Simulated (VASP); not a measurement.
Input of a VASP 6.6.1 run:

The input POSCAR:

```
SiC
1.0
    3.0455690824      0.0000000000      0.0000000000
   -1.5227845412      2.6375401944      0.0000000000
    0.0000000000      0.0000000000     22.6000000000
Si C
1 1
Direct
    0.3333333333      0.6666666667      0.3338207375
    0.6666666667      0.3333333333      0.3335456048
```

INCAR.step1

```
PREC = Accurate ; ENCUT = 580
ISMEAR = 0 ; SIGMA = 0.04
LREAL = F ; LASPH = T
NELM = 120 ; LDIPOL = T
IDIPOL = 3 ; DIPOL = 0.5 0.5 0.334
NBANDS = 11 ; GGA = PE
ALGO = Normal ; EDIFF = 1E-5
LWAVE = T ; LCHARG = F
GGA_COMPAT = F ; NELMDL = -8
```

File INCAR.step2:

```
PREC = Accurate ; ENCUT = 580
EDIFF = 1E-6 ; ISMEAR = 0
SIGMA = 0.04 ; LREAL = F
LASPH = T ; NELM = 120
ALGO = Normal ; ISIF = 2
LWAVE = F ; LCHARG = F
LDIPOL = T ; IDIPOL = 3
DIPOL = 0.5 0.5 0.334 ; METAGGA = R2SCAN
LMIXTAU = T ; LUSE_VDW = T
IVDW_NL = 2 ; BPARAM = 11.95
CPARAM = 0.0093 ; NBANDS = 11
ISTART = 1 ; GGA_COMPAT = F
```

File KPOINTS:

```
Automatic mesh
0
Gamma
  12 12 1
```

Potentials or basis: VASP PAW PBE potentials, release 64 (Si, C).

Command:

```bash
$ cat potpaw_PBE.64/Si/POTCAR potpaw_PBE.64/C/POTCAR > POTCAR
$ cp INCAR.step1 INCAR
$ mpirun -np 1 vasp_std > vasp.out
$ cp INCAR.step2 INCAR
$ mpirun -np 1 vasp_std > vasp.out
```

Q: Estimate the largest force.

A: 0.038 eV/Å.

Q: Estimate the band gap on the k mesh.

A: 2.92 eV (least direct gap 3.02 eV).

Forces in eV/Å, atoms in the order of the input:
```
Si   0.000  0.000 -0.038
C    0.000  0.000  0.038
```

Caveat: the PAW data sets were made with another functional, which shifts forces and pressure a little.

Cost: the VASP run behind this (2 atoms in its input) took 8.7 min on one MPI rank of Intel Xeon Platinum 8259CL (Skylake/Cascade Lake). The host was shared with other jobs.
